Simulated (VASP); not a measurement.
# Os (C2/c) in VASP: single point with PBE

Aim: the single point of Os with PBE.

All numbers are computed with VASP 6.6.1; they aren't measurements. Logs are shortened: lines on timing, memory, paths and dates and some standing lists are left out, and cuts for length are marked.

## 1. The cell of the first run

Symmetry: C2/c, No. 15, monoclinic system. The conventional cell has a = 5.542 Å, b = 3.305 Å, c = 7.335 Å, α = 90.00°, β = 102.17°, γ = 90.00°. Os (site symmetry 1) has 1 Os at 1.50 Å within 2.0 Å.

## 2. Single point, PBE

Contents of INCAR:

```
PREC = Accurate
ENCUT = 560
EDIFF = 1E-6
ISMEAR = 0
SIGMA = 0.1
LREAL = False
LASPH = True
NELM = 120
ALGO = Normal
ISIF = 2
LWAVE = False
LCHARG = False
GGA = PE
NBANDS = 40
GGA_COMPAT = False
```

Contents of KPOINTS:

```
regular mesh
0
Gamma
  6 6 4
```

Contents of POSCAR:

```
Os
1.0
    2.7708114005     -1.6524111625      0.0000000000
    2.7708114005      1.6524111625      0.0000000000
   -1.5463344264      0.0000000000      7.1702452881
Os
4
Direct
    0.9680000000      0.6020000000      0.0997000000
    0.3980000000      0.0320000000      0.4003000000
    0.0320000000      0.3980000000      0.9003000000
    0.6020000000      0.9680000000      0.5997000000
```

Potentials or basis: VASP PAW PBE potentials, release 64 (Os_sv_GW).

Command:

```
> cat potpaw_PBE.64/Os_sv_GW/POTCAR > POTCAR
> mpirun -np 1 vasp_std > vasp.out
```

OUTCAR:

```text
PREC = Accurate
   ENCUT = 560
   EDIFF = 1E-6
   ISMEAR = 0
   LREAL = False
   LASPH = True
   NELM = 120
   ISIF = 2
   GGA = PE

 ion  position               nearest neighbor table
   1  0.968  0.602  0.100-   3 1.50   2 2.85   2 2.85   2 2.89   3 3.20   3 3.28
   2  0.398  0.032  0.400-   4 1.50   1 2.85   1 2.85   1 2.89   4 3.20   4 3.28
   3  0.032  0.398  0.900-   1 1.50   4 2.85   4 2.85   4 2.89   1 3.20   1 3.28
   4  0.602  0.968  0.600-   2 1.50   3 2.85   3 2.85   3 2.89   2 3.20   2 3.28

 -----------------------------------------------------------------------------
|                                                                             |
|           W    W    AA    RRRRR   N    N  II  N    N   GGGG   !!!           |
|           W    W   A  A   R    R  NN   N  II  NN   N  G    G  !!!           |
|           W    W  A    A  R    R  N N  N  II  N N  N  G       !!!           |
|           W WW W  AAAAAA  RRRRR   N  N N  II  N  N N  G  GGG   !            |
|           WW  WW  A    A  R   R   N   NN  II  N   NN  G    G                |
|           W    W  A    A  R    R  N    N  II  N    N   GGGG   !!!           |
|                                                                             |
|     The distance between some ions is very small. Please check the          |
|     nearest-neighbor list in the OUTCAR file.                               |
|     I HOPE YOU KNOW WHAT YOU ARE DOING!                                     |
|                                                                             |
 -----------------------------------------------------------------------------

  LATTYP: Found a base centered monoclinic cell.
 ALAT       =     5.5416228010
 B/A-ratio  =     0.5963636364
 C/A-ratio  =     1.3236360154
 COS(beta)  =    -0.2108132423

  Lattice vectors:

 A1 = (   2.7708114005,  -1.6524111625,   0.0000000000)
 A2 = (   2.7708114005,   1.6524111625,   0.0000000000)
 A3 = (  -1.5463344264,   0.0000000000,   7.1702452881)

Analysis of symmetry for initial positions (statically):
=====================================================================
 Subroutine PRICEL returns:
 Original cell was already a primitive cell.

 Routine SETGRP: Setting up the symmetry group for a
 base centered monoclinic supercell.

 Subroutine GETGRP returns: Found  4 space group operations
 (whereof  2 operations were pure point group operations)
 out of a pool of  4 trial point group operations.

The static configuration has the point symmetry S_2 .
 The point group associated with its full space group is C_2h.

Analysis of symmetry for dynamics (positions and initial velocities):
=====================================================================
 Subroutine PRICEL returns:
 Original cell was already a primitive cell.

 Routine SETGRP: Setting up the symmetry group for a
 base centered monoclinic supercell.

 Subroutine GETGRP returns: Found  4 space group operations
 (whereof  2 operations were pure point group operations)
 out of a pool of  4 trial point group operations.

The dynamic configuration has the point symmetry S_2 .
 The point group associated with its full space group is C_2h.

 Subroutine INISYM returns: Found  4 space group operations
 (whereof  2 operations are pure point group operations),
 and found     1 'primitive' translations

----------------------------------------------------------------------------------------

                                     Primitive cell

  volume of cell :      65.6582

  direct lattice vectors                    reciprocal lattice vectors
     2.770811400 -1.652411162  0.000000000     0.180452556 -0.302588128  0.038916381
     2.770811400  1.652411162  0.000000000     0.180452556  0.302588128  0.038916381
    -1.546334426  0.000000000  7.170245288     0.000000000  0.000000000  0.139465243

  length of vectors
     3.226121273  3.226121273  7.335091523     0.354453361  0.354453361  0.139465243

  position of ions in fractional coordinates (direct lattice)
     0.968000000  0.602000000  0.099700000
     0.398000000  0.032000000  0.400300000
     0.032000000  0.398000000  0.900300000
     0.602000000  0.968000000  0.599700000

  ion indices of the primitive-cell ions
   primitive index   ion index
                 1           1
                 2           2
                 3           3
                 4           4

----------------------------------------------------------------------------------------

 KPOINTS: regular mesh

Automatic generation of k-mesh.
 Grid dimensions read from file:
 generate k-points for:    6    6    4

 Generating k-lattice:

  Cartesian coordinates                     Fractional coordinates (reciprocal lattice)
     0.030075426 -0.050431355  0.006486064     0.166666667  0.000000000  0.000000000
     0.030075426  0.050431355  0.006486064     0.000000000  0.166666667  0.000000000
     0.000000000  0.000000000  0.034866311     0.000000000  0.000000000  0.250000000

  Length of vectors
     0.059075560  0.059075560  0.034866311

  Shift w.r.t. Gamma in fractional coordinates (k-lattice)
     0.000000000  0.000000000  0.000000000

 Subroutine IBZKPT returns following result:
 ===========================================

 Found     47 irreducible k-points:

 Following reciprocal coordinates:
            Coordinates               Weight
  0.000000  0.000000  0.000000      1.000000
  0.166667 -0.000000  0.000000      4.000000
  0.333333 -0.000000 -0.000000      4.000000
  0.500000  0.000000  0.000000      2.000000
  0.166667  0.166667  0.000000      2.000000
  0.333333  0.166667  0.000000      4.000000
[... 16 lines left out ...]
 -0.333333  0.166667  0.250000      4.000000
 -0.166667  0.166667  0.250000      4.000000
 [... further k-points ...]
   k-points           NKPTS =     47   k-points in BZ     NKDIM =     47   number of bands    NBANDS=     40
   number of dos      NEDOS =    301   number of ions     NIONS =      4
   total plane-waves  NPLWV =  47040
   dimension x,y,z NGX =    28 NGY =   28 NGZ =   60
   dimension x,y,z NGXF=    56 NGYF=   56 NGZF=  120
   ions per type =               4
   NGX,Y,Z   is equivalent  to a cutoff of  14.43, 14.43, 13.60 a.u.
   NGXF,Y,Z  is equivalent  to a cutoff of  28.86, 28.86, 27.20 a.u.
 SYSTEM =  unknown system
   PREC   = accura    normal or accurate (medium, high low for compatibility)
   ISTART =      0    job   : 0-new  1-cont  2-samecut
   ICHARG =      2    charge: 1-file 2-atom 10-const
   ISPIN  =      1    spin polarized calculation?
   LNONCOLLINEAR =      F non collinear calculations
   LSORBIT =      F    spin-orbit coupling
   LASPH  =      T    aspherical Exc in radial PAW
   ENCUT  =  560.0 eV  41.16 Ry    6.42 a.u.   6.22  6.22 14.15*2*pi/ulx,y,z
   NELM   =    120;   NELMIN=  2; NELMDL= -5     # of ELM steps
   EDIFF  = 0.1E-05   stopping-criterion for ELM
   LREAL  =      F    real-space projection
   EDIFFG = 0.1E-04   stopping-criterion for IOM
   NSW    =      0    number of steps for IOM
   IBRION =     -1    ionic relax: 0-MD 1-quasi-New 2-CG
   NFREE  =      0    steps in history (QN), initial steepest desc. (CG)
   ISIF   =      2    stress and relaxation
   ISYM   =      2    0-nonsym 1-usesym 2-fastsym
   POTIM  = 0.5000    time-step for ionic-motion
   TEBEG  =    0.0;   TEEND  =   0.0 temperature during run
   PSTRESS=    0.0 pullay stress
   NELECT =      64.0000    total number of electrons
   NUPDOWN=      -1.0000    fix difference up-down
   EMIN   =  10.00;   EMAX   =-10.00  energy-range for DOS
   EFERMI =   0.00;   METHOD = LEGACY
   ISMEAR =     0;   SIGMA  =   0.10  broadening in eV -4-tet -1-fermi 0-gaus
   EFERMI_NEDOS =   21; number of points for ismear=-14 and -15
   IALGO  =     38    algorithm
   IMIX   =      4    mixing-type and parameters
     AMIX     =   0.40;   BMIX     =  1.00
     AMIX_MAG =   1.60;   BMIX_MAG =  1.00
  volume/ion in A,a.u.               =      16.41       110.77
  Fermi-wavevector in a.u.,A,eV,Ry     =   1.623199  3.067402 35.848294  2.634775
  Thomas-Fermi vector in A             =   2.716688
   LORBIT       =      0    0 simple, 1 ext, 2 COOP (PROOUT), +10 PAW based schemes
   GGA     = PE    functional components
   LHFCALC =     F    Hartree Fock is set to
   AEXX    =    0.0000 exact exchange contribution
   IVDW    =     0    specifies the selected vdW correction
   LEPSILON=     F    determine dielectric tensor
   LRPA    =     F    only Hartree local field effects (RPA)
 non-spin polarized calculation
 Gauss-broadening in eV      SIGMA  =   0.10
  energy-cutoff  :      560.00
  volume of cell :       65.66
 maximum number of plane-waves:      2000
 NGX is ok and might be reduce to    28

 number of electron      64.0000000 magnetization

 Free energy of the ion-electron system (eV)
  ---------------------------------------------------
  ext. energy  EPLUGINS =         0.00000000
  ---------------------------------------------------
  free energy    TOTEN  =        16.13088235 eV

  energy without entropy =       16.15487066  energy(sigma->0) =       16.14287651

 E-fermi :  12.1727     XC(G=0): -13.1135

 val. band max:       12.1702804410   @ k =  -0.3333   0.3333   0.0000
 cond. band min:      12.1754893493   @ k =   0.3333  -0.0000   0.2500
 fundamental gap:      0.0052089083
 Fermi energy:        12.1726904276

 k-point     1 :       0.0000    0.0000    0.0000
  band No.  band energies     occupation
      1     -80.9665      2.00000
      2     -80.9549      2.00000
      3     -73.9350      2.00000
      4     -73.9086      2.00000
      5     -45.7888      2.00000
      6     -45.6434      2.00000
[... 32 lines left out ...]
     39      18.0708      0.00000
     40      18.7546      0.00000

 k-point     2 :       0.1667   -0.0000    0.0000
  band No.  band energies     occupation
      1     -80.9642      2.00000
      2     -80.9547      2.00000
      3     -73.9328      2.00000
      4     -73.9097      2.00000
      5     -45.7788      2.00000
      6     -45.6531      2.00000
[... 935 lines left out ...]
     39      17.4857      0.00000
     40      17.7186      0.00000

 k-point    24 :      -0.1667    0.1667    0.2500
  band No.  band energies     occupation
      1     -80.9601      2.00000
      2     -80.9552      2.00000
      3     -73.9268      2.00000
      4     -73.9145      2.00000
      5     -45.7501      2.00000
      6     -45.6821      2.00000
[... 32 lines left out ...]
     39      18.3363      0.00000
     40      19.0622      0.00000

 [... further k-points ...]

------------------------ aborting loop because EDIFF is reached ----------------------------------------

  FORCE on cell =-STRESS in cart. coord.  units (eV):
  Direction    XX          YY          ZZ          XY          YZ          ZX
  --------------------------------------------------------------------------------------
  -------------------------------------------------------------------------------------
  Total        2.1291799     41.4309523    401.9476032      0.0000000      0.0000000     21.4120540
  in kB       51.9557773   1010.9889377   9808.2365478      0.0000000      0.0000000    522.4922072
  external PRESSURE =    3623.7270876 kB  Pullay stress =       0.0000000 kB

 VOLUME and BASIS-vectors are now :
 -----------------------------------------------------------------------------
  energy-cutoff  :      560.00
  volume of cell :       65.66
      direct lattice vectors                 reciprocal lattice vectors
     2.770811400 -1.652411162  0.000000000     0.180452556 -0.302588128  0.038916381
     2.770811400  1.652411162  0.000000000     0.180452556  0.302588128  0.038916381
    -1.546334426  0.000000000  7.170245288     0.000000000  0.000000000  0.139465243

 POSITION                                       TOTAL-FORCE (eV/Angst)
 -----------------------------------------------------------------------------------
      4.19600     -0.60478      0.71487         7.260797     42.519363    138.223352
      0.57245     -0.60478      2.87025        -7.260797     42.519363   -138.223352
     -0.20072      0.60478      6.45537        -7.260797    -42.519363   -138.223352
      3.42284      0.60478      4.30000         7.260797    -42.519363    138.223352
 -----------------------------------------------------------------------------------
    total drift:                                0.000000      0.000000     -0.000000

  FREE ENERGIE OF THE ION-ELECTRON SYSTEM (eV)
  ---------------------------------------------------
  free  energy   TOTEN  =        16.1308823541 eV

  energy  without entropy=       16.1548706617  energy(sigma->0) =       16.14287651
```

It took 2 min on 1 thread of AMD EPYC 7R13 (Zen 3), shared host; peak memory 0.24 GiB.

What came out:

```
Free energy            : 16.1309 eV
Pressure               : 362.4 GPa
Largest force          : 144.797 eV/Å
Band gap on the k mesh : zero (bands 32 and 33 overlap by 0.84 eV)
```

Forces on the atoms (eV/Å):
```
Os     7.261   42.519  138.223
Os    -7.261   42.519 -138.223
Os    -7.261  -42.519 -138.223
Os     7.261  -42.519  138.223
```

Levels at points of the mesh, in eV from the Fermi level:
| k point | band 29 | band 30 | band 31 | band 32 | band 33 | band 34 | band 35 | band 36 |
| --- | --- | --- | --- | --- | --- | --- | --- | --- |
| (0.00, 0.00, 0.00) | -1.43 | -1.40 | -1.06 | -0.91 | -0.31 | -0.04 | 2.68 | 2.79 |
| (0.50, 0.00, 0.00) | -2.26 | -2.02 | -0.46 | -0.23 | 0.40 | 0.82 | 1.25 | 1.59 |
| (0.50, 0.50, 0.00) | -2.07 | -1.98 | -1.73 | -0.63 | 0.11 | 0.52 | 1.18 | 3.84 |
| (0.00, 0.00, 0.50) | -1.59 | -1.59 | -0.75 | -0.75 | 0.39 | 0.39 | 3.89 | 3.89 |
| (0.50, 0.00, 0.50) | -2.52 | -2.29 | -1.12 | -1.01 | 0.11 | 0.69 | 1.14 | 2.64 |
| (0.50, 0.50, 0.50) | -2.59 | -2.59 | -0.10 | -0.10 | 0.55 | 0.55 | 2.40 | 2.40 |

Caveat: the k points lie up to 0.37 Å⁻¹ apart, too coarse for converged energies and pressures of a metal; atoms lie so close that the PAW spheres overlap strongly, which falsifies energies and pressures; spin-orbit coupling is left out, which moves the levels of the heavy elements; forces of over 1 eV/Å act on the atoms, so gaps and moduli don't describe the material at rest.
